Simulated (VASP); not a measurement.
# YSb3W (P2_1/m) in VASP: single point with PBEsol

Aim: the single point of YSb3W with PBEsol.

Program: VASP 6.6.1. These are calculated values, not measurements. Logs are shortened: lines on timing, memory, paths and dates and some standing lists are left out, and cuts for length are marked.

## (1) The cell of the first run

Symmetry: P2_1/m, No. 11, monoclinic system. Conventional cell: a = 7.628 Å, b = 3.667 Å, c = 8.259 Å, α = 90.00°, β = 101.60°, γ = 90.00°. Within 4.2 Å of Y (site symmetry m) lie 8 Sb at 3.08 to 3.29 Å and 2 W at 3.51 to 4.19 Å and 4 Y at 3.67 to 3.73 Å. Sb (site symmetry m) has 3 W at 2.80 to 2.99 Å and 9 Sb at 3.17 to 3.71 Å and 2 Y at 3.18 Å within 3.8 Å. Sb (site symmetry m) has 2 W at 2.77 Å and 3 Y at 3.08 to 3.16 Å and 8 Sb at 3.15 to 3.67 Å within 3.7 Å. Sb (site symmetry m) has 3 W at 2.85 to 2.86 Å and 7 Sb at 3.15 to 3.71 Å and 3 Y at 3.17 to 3.29 Å within 3.8 Å. Within 3.7 Å of W (site symmetry m) lie 8 Sb at 2.77 to 2.99 Å and 1 Y at 3.51 Å and 2 W at 3.67 Å.

## (2) Single point, PBEsol

Contents of INCAR:

```
SYSTEM = YSb3W
ALGO = Normal
EDIFF = 1E-6
ENCUT = 500
GGA = PS
GGA_COMPAT = .FALSE.
ISIF = 2
ISMEAR = -1
LASPH = .TRUE.
LCHARG = .FALSE.
LREAL = .FALSE.
LWAVE = .FALSE.
NBANDS = 51
NELM = 120
PREC = Accurate
SIGMA = 0.03
```

Contents of KPOINTS:

```
k-points
0
G
  4 6 2
  0 0 0
```

Contents of POSCAR:

```
YSb3W
1.0
   10.0019228811      0.0000000000     -1.0047116365
    0.0000000000      3.6672221924      0.0000000000
   -3.8916380373      0.0000000000      6.5606751622
Y Sb W
2 6 2
Direct
    0.7002019230      0.7500000000      0.6711139050
    0.2997980770      0.2500000000      0.3288860950
    0.1324847794      0.7500000000      0.4888193568
    0.8675152206      0.2500000000      0.5111806432
    0.0880397495      0.7500000000     -0.0710346366
    0.9119602505      0.2500000000      1.0710346366
    0.4706636436      0.7500000000      0.1539761222
    0.5293363564      0.2500000000      0.8460238778
    0.7631848316      0.7500000000      0.1755895860
    0.2368151684      0.2500000000      0.8244104140
```

Potentials or basis: VASP PAW PBE potentials, release 64 (Y_sv, Sb, W_sv).

On the command line:

```bash
cat potpaw_PBE.64/Y_sv/POTCAR potpaw_PBE.64/Sb/POTCAR potpaw_PBE.64/W_sv/POTCAR > POTCAR
mpirun -np 1 vasp_std > vasp.out
```

OUTCAR:

```text
SYSTEM = YSb3W
   EDIFF = 1E-6
   ENCUT = 500
   GGA = PS
   ISIF = 2
   ISMEAR = -1
   LASPH = .TRUE.
   LREAL = .FALSE.
   NELM = 120
   PREC = Accurate

 ion  position               nearest neighbor table
   1  0.700  0.750  0.671-   6 3.08   6 3.08   5 3.16   7 3.17   4 3.18   4 3.18   8 3.29   8 3.29
                             9 3.51   2 3.73   2 3.73
   2  0.300  0.250  0.329-   5 3.08   5 3.08   6 3.16   8 3.17   3 3.18   3 3.18   7 3.29   7 3.29
                            10 3.51   1 3.73   1 3.73
   3  0.132  0.750  0.489-  10 2.80  10 2.80   9 2.99   6 3.17   6 3.17   2 3.18   2 3.18   4 3.32
                             4 3.32   5 3.64   8 3.71   8 3.71
   4  0.868  0.250  0.511-   9 2.80   9 2.80  10 2.99   5 3.17   5 3.17   1 3.18   1 3.18   3 3.32
                             3 3.32   6 3.64   7 3.71   7 3.71
   5  0.088  0.750  0.929-  10 2.77  10 2.77   2 3.08   2 3.08   7 3.15   6 3.15   6 3.15   1 3.16
                             4 3.17   4 3.17   3 3.64
   6  0.912  0.250  0.071-   9 2.77   9 2.77   1 3.08   1 3.08   8 3.15   5 3.15   5 3.15   2 3.16
                             3 3.17   3 3.17   4 3.64
   7  0.471  0.750  0.154-   9 2.85  10 2.86  10 2.86   5 3.15   1 3.17   2 3.29   2 3.29   8 3.30
                             8 3.30   4 3.71   4 3.71
   8  0.529  0.250  0.846-  10 2.85   9 2.86   9 2.86   6 3.15   2 3.17   1 3.29   1 3.29   7 3.30
                             7 3.30   3 3.71   3 3.71
   9  0.763  0.750  0.176-   6 2.77   6 2.77   4 2.80   4 2.80   7 2.85   8 2.86   8 2.86   3 2.99
                             1 3.51
  10  0.237  0.250  0.824-   5 2.77   5 2.77   3 2.80   3 2.80   8 2.85   7 2.86   7 2.86   4 2.99
                             2 3.51

  LATTYP: Found a simple monoclinic cell.
 ALAT       =     7.6280603824
 B/A-ratio  =     0.4807542165
 C/A-ratio  =     1.0826592547
 COS(beta)  =    -0.2011500558

  Lattice vectors:

 A1 = (  -3.8916380373,   0.0000000000,   6.5606751622)
 A2 = (   0.0000000000,   3.6672221924,   0.0000000000)
 A3 = (  -6.1102848438,   0.0000000000,  -5.5559635257)

Analysis of symmetry for initial positions (statically):
=====================================================================
 Subroutine PRICEL returns:
 Original cell was already a primitive cell.

 Routine SETGRP: Setting up the symmetry group for a
 simple monoclinic supercell.

 Subroutine GETGRP returns: Found  4 space group operations
 (whereof  2 operations were pure point group operations)
 out of a pool of  4 trial point group operations.

The static configuration has the point symmetry S_2 .
 The point group associated with its full space group is C_2h.

Analysis of symmetry for dynamics (positions and initial velocities):
=====================================================================
 Subroutine PRICEL returns:
 Original cell was already a primitive cell.

 Routine SETGRP: Setting up the symmetry group for a
 simple monoclinic supercell.

 Subroutine GETGRP returns: Found  4 space group operations
 (whereof  2 operations were pure point group operations)
 out of a pool of  4 trial point group operations.

The dynamic configuration has the point symmetry S_2 .
 The point group associated with its full space group is C_2h.

 Subroutine INISYM returns: Found  4 space group operations
 (whereof  2 operations are pure point group operations),
 and found     1 'primitive' translations

----------------------------------------------------------------------------------------

                                     Primitive cell

  volume of cell :     226.3021

  direct lattice vectors                    reciprocal lattice vectors
    10.001922881  0.000000000 -1.004711636     0.106315665  0.000000000  0.063063949
     0.000000000  3.667222192  0.000000000     0.000000000  0.272685959  0.000000000
    -3.891638037  0.000000000  6.560675162     0.016281340  0.000000000  0.162081045

  length of vectors
    10.052258791  3.667222192  7.628060382     0.123612630  0.272685959  0.162896737

  position of ions in fractional coordinates (direct lattice)
     0.700201923  0.750000000  0.671113905
     0.299798077  0.250000000  0.328886095
     0.132484779  0.750000000  0.488819357
     0.867515221  0.250000000  0.511180643
     0.088039749  0.750000000  0.928965363
     0.911960251  0.250000000  0.071034637
     0.470663644  0.750000000  0.153976122
     0.529336356  0.250000000  0.846023878
     0.763184832  0.750000000  0.175589586
     0.236815168  0.250000000  0.824410414

  ion indices of the primitive-cell ions
   primitive index   ion index
                 1           1
                 2           2
                 3           3
                 4           4
                 5           5
                 6           6
                 7           7
                 8           8
                 9           9
                10          10

----------------------------------------------------------------------------------------

 KPOINTS: k-points

Automatic generation of k-mesh.
 Grid dimensions read from file:
 generate k-points for:    4    6    2

 Generating k-lattice:

  Cartesian coordinates                     Fractional coordinates (reciprocal lattice)
     0.026578916  0.000000000  0.015765987     0.250000000  0.000000000 -0.000000000
     0.000000000  0.045447660  0.000000000     0.000000000  0.166666667  0.000000000
     0.008140670  0.000000000  0.081040522     0.000000000  0.000000000  0.500000000

  Length of vectors
     0.030903158  0.045447660  0.081448369

  Shift w.r.t. Gamma in fractional coordinates (k-lattice)
     0.000000000  0.000000000  0.000000000

 Subroutine IBZKPT returns following result:
 ===========================================

 Found     24 irreducible k-points:

 Following reciprocal coordinates:
            Coordinates               Weight
  0.000000  0.000000  0.000000      1.000000
  0.250000  0.000000 -0.000000      2.000000
  0.500000  0.000000 -0.000000      1.000000
  0.000000  0.166667  0.000000      2.000000
  0.250000  0.166667 -0.000000      4.000000
  0.500000  0.166667 -0.000000      2.000000
[... 16 lines left out ...]
  0.250000  0.500000  0.500000      2.000000
  0.500000  0.500000  0.500000      1.000000
   k-points           NKPTS =     24   k-points in BZ     NKDIM =     24   number of bands    NBANDS=     51
   number of dos      NEDOS =    301   number of ions     NIONS =     10
   total plane-waves  NPLWV = 125440
   dimension x,y,z NGX =    80 NGY =   28 NGZ =   56
   dimension x,y,z NGXF=   160 NGYF=   56 NGZF=  112
   ions per type =               2   6   2
   NGX,Y,Z   is equivalent  to a cutoff of  13.23, 12.69, 12.20 a.u.
   NGXF,Y,Z  is equivalent  to a cutoff of  26.46, 25.39, 24.41 a.u.
 SYSTEM =  YSb3W
   PREC   = accura    normal or accurate (medium, high low for compatibility)
   ISTART =      0    job   : 0-new  1-cont  2-samecut
   ICHARG =      2    charge: 1-file 2-atom 10-const
   ISPIN  =      1    spin polarized calculation?
   LNONCOLLINEAR =      F non collinear calculations
   LSORBIT =      F    spin-orbit coupling
   LASPH  =      T    aspherical Exc in radial PAW
   ENCUT  =  500.0 eV  36.75 Ry    6.06 a.u.  18.33  6.69 13.91*2*pi/ulx,y,z
   NELM   =    120;   NELMIN=  2; NELMDL= -5     # of ELM steps
   EDIFF  = 0.1E-05   stopping-criterion for ELM
   LREAL  =      F    real-space projection
   EDIFFG = 0.1E-04   stopping-criterion for IOM
   NSW    =      0    number of steps for IOM
   IBRION =     -1    ionic relax: 0-MD 1-quasi-New 2-CG
   NFREE  =      0    steps in history (QN), initial steepest desc. (CG)
   ISIF   =      2    stress and relaxation
   ISYM   =      2    0-nonsym 1-usesym 2-fastsym
   POTIM  = 0.5000    time-step for ionic-motion
   TEBEG  =    0.0;   TEEND  =   0.0 temperature during run
   PSTRESS=    0.0 pullay stress
   NELECT =      80.0000    total number of electrons
   NUPDOWN=      -1.0000    fix difference up-down
   EMIN   =  10.00;   EMAX   =-10.00  energy-range for DOS
   EFERMI =   0.00;   METHOD = LEGACY
   ISMEAR =    -1;   SIGMA  =   0.03  broadening in eV -4-tet -1-fermi 0-gaus
   EFERMI_NEDOS =   21; number of points for ismear=-14 and -15
   IALGO  =     38    algorithm
   IMIX   =      4    mixing-type and parameters
     AMIX     =   0.40;   BMIX     =  1.00
     AMIX_MAG =   1.60;   BMIX_MAG =  1.00
  volume/ion in A,a.u.               =      22.63       152.72
  Fermi-wavevector in a.u.,A,eV,Ry     =   1.157556  2.187464 18.230933  1.339936
  Thomas-Fermi vector in A             =   2.294166
   LORBIT       =      0    0 simple, 1 ext, 2 COOP (PROOUT), +10 PAW based schemes
   GGA     = PS    functional components
   LHFCALC =     F    Hartree Fock is set to
   AEXX    =    0.0000 exact exchange contribution
   IVDW    =     0    specifies the selected vdW correction
   LEPSILON=     F    determine dielectric tensor
   LRPA    =     F    only Hartree local field effects (RPA)
 non-spin polarized calculation
  energy-cutoff  :      500.00
  volume of cell :      226.30
 maximum number of plane-waves:      5767
 NGX is ok and might be reduce to    80

 number of electron      80.0000001 magnetization

 Free energy of the ion-electron system (eV)
  ---------------------------------------------------
  ext. energy  EPLUGINS =         0.00000000
  ---------------------------------------------------
  free energy    TOTEN  =       -71.66751173 eV

  energy without entropy =      -71.65063255  energy(sigma->0) =      -71.65907214

 E-fermi :   8.8210     XC(G=0): -11.1576

 val. band max:        8.8164029857   @ k =   0.2500   0.3333   0.5000
 cond. band min:       8.8259373271   @ k =   0.2500   0.0000   0.5000
 fundamental gap:      0.0095343414
 Fermi energy:         8.8210400876

 k-point     1 :       0.0000    0.0000    0.0000
  band No.  band energies     occupation
      1     -65.3011      2.00000
      2     -65.3011      2.00000
      3     -33.7103      2.00000
      4     -33.6962      2.00000
      5     -29.6045      2.00000
      6     -29.6038      2.00000
[... 43 lines left out ...]
     50      11.5553      0.00000
     51      11.6818      0.00000

 k-point     2 :       0.2500    0.0000   -0.0000
  band No.  band energies     occupation
      1     -65.3011      2.00000
      2     -65.3011      2.00000
      3     -33.7102      2.00000
      4     -33.6963      2.00000
      5     -29.6044      2.00000
      6     -29.6039      2.00000
[... 43 lines left out ...]
     50      11.5705      0.00000
     51      11.6363      0.00000

 k-point     3 :       0.5000    0.0000   -0.0000
  band No.  band energies     occupation
      1     -65.3011      2.00000
      2     -65.3011      2.00000
      3     -33.7101      2.00000
      4     -33.6964      2.00000
      5     -29.6042      2.00000
      6     -29.6041      2.00000
[... 43 lines left out ...]
     50      11.4545      0.00000
     51      11.6083      0.00000
[... 1027 lines left out ...]
 k-point    23 :       0.2500    0.5000    0.5000
  band No.  band energies     occupation
      1     -65.3000      2.00000
      2     -65.3000      2.00000
      3     -33.6857      2.00000
      4     -33.6857      2.00000
      5     -29.6548      2.00000
      6     -29.6548      2.00000
[... 43 lines left out ...]
     50      11.6726      0.00000
     51      12.2139      0.00000

 k-point    24 :       0.5000    0.5000    0.5000
  band No.  band energies     occupation
      1     -65.3000      2.00000
      2     -65.3000      2.00000
      3     -33.6857      2.00000
      4     -33.6857      2.00000
      5     -29.6548      2.00000
      6     -29.6548      2.00000
[... 43 lines left out ...]
     50      11.3396      0.00000
     51      12.1501      0.00000

------------------------ aborting loop because EDIFF is reached ----------------------------------------

  FORCE on cell =-STRESS in cart. coord.  units (eV):
  Direction    XX          YY          ZZ          XY          YZ          ZX
  --------------------------------------------------------------------------------------
  -------------------------------------------------------------------------------------
  Total        0.2141105      0.1377258      0.1281834      0.0000000      0.0000000      0.0229252
  in kB        1.5158635      0.9750736      0.9075150      0.0000000      0.0000000      0.1623066
  external PRESSURE =       1.1328174 kB  Pullay stress =       0.0000000 kB

 VOLUME and BASIS-vectors are now :
 -----------------------------------------------------------------------------
  energy-cutoff  :      500.00
  volume of cell :      226.30
      direct lattice vectors                 reciprocal lattice vectors
    10.001922881  0.000000000 -1.004711636     0.106315665  0.000000000  0.063063949
     0.000000000  3.667222192  0.000000000     0.000000000  0.272685959  0.000000000
    -3.891638037  0.000000000  6.560675162     0.016281340  0.000000000  0.162081045

 POSITION                                       TOTAL-FORCE (eV/Angst)
 -----------------------------------------------------------------------------------
      4.39163      2.75042      3.69946        -0.008793     -0.000000     -0.003919
      1.71865      0.91681      1.85650         0.008793     -0.000000      0.003919
     -0.57721      2.75042      3.07388         0.009975     -0.000000     -0.006709
      6.68749      0.91681      2.48209        -0.009975     -0.000000      0.006709
     -2.73463      2.75042      6.00619        -0.015185     -0.000000      0.003326
      8.84492      0.91681     -0.45022         0.015185     -0.000000     -0.003326
      4.10832      2.75042      0.53731         0.010474     -0.000000      0.008935
      2.00196      0.91681      5.01866        -0.010474     -0.000000     -0.008935
      6.94998      2.75042      0.38521        -0.010473     -0.000000     -0.000987
     -0.83970      0.91681      5.17076         0.010473      0.000000      0.000987
 -----------------------------------------------------------------------------------
    total drift:                                0.000000      0.000000     -0.000000

  FREE ENERGIE OF THE ION-ELECTRON SYSTEM (eV)
  ---------------------------------------------------
  free  energy   TOTEN  =       -71.6675117253 eV

  energy  without entropy=      -71.6506325511  energy(sigma->0) =      -71.65907214
```

Wall time 3 min (1 thread of Intel Xeon (Emerald Rapids), shared host); peak memory 0.5 GiB.

Results:

```yaml
Free_energy: -71.6675 eV
Pressure: 0.1 GPa
Largest_force: 0.016 eV/Å
Band_gap_on_the_k_mesh: zero (bands 40 and 41 overlap by 0.55 eV)
```

Forces in eV/Å, atoms in the order of the input:
```
Y   -0.009  0.000 -0.004
Y    0.009  0.000  0.004
Sb   0.010  0.000 -0.007
Sb  -0.010  0.000  0.007
Sb  -0.015  0.000  0.003
Sb   0.015  0.000 -0.003
Sb   0.010  0.000  0.009
Sb  -0.010  0.000 -0.009
W   -0.010  0.000 -0.001
W    0.010  0.000  0.001
```

Caveat: the k points lie up to 0.42 Å⁻¹ apart, too coarse for converged energies and pressures of a metal; the PAW data sets were made with another functional, which shifts forces and pressure a little; spin-orbit coupling is left out, which moves the levels of the heavy elements.
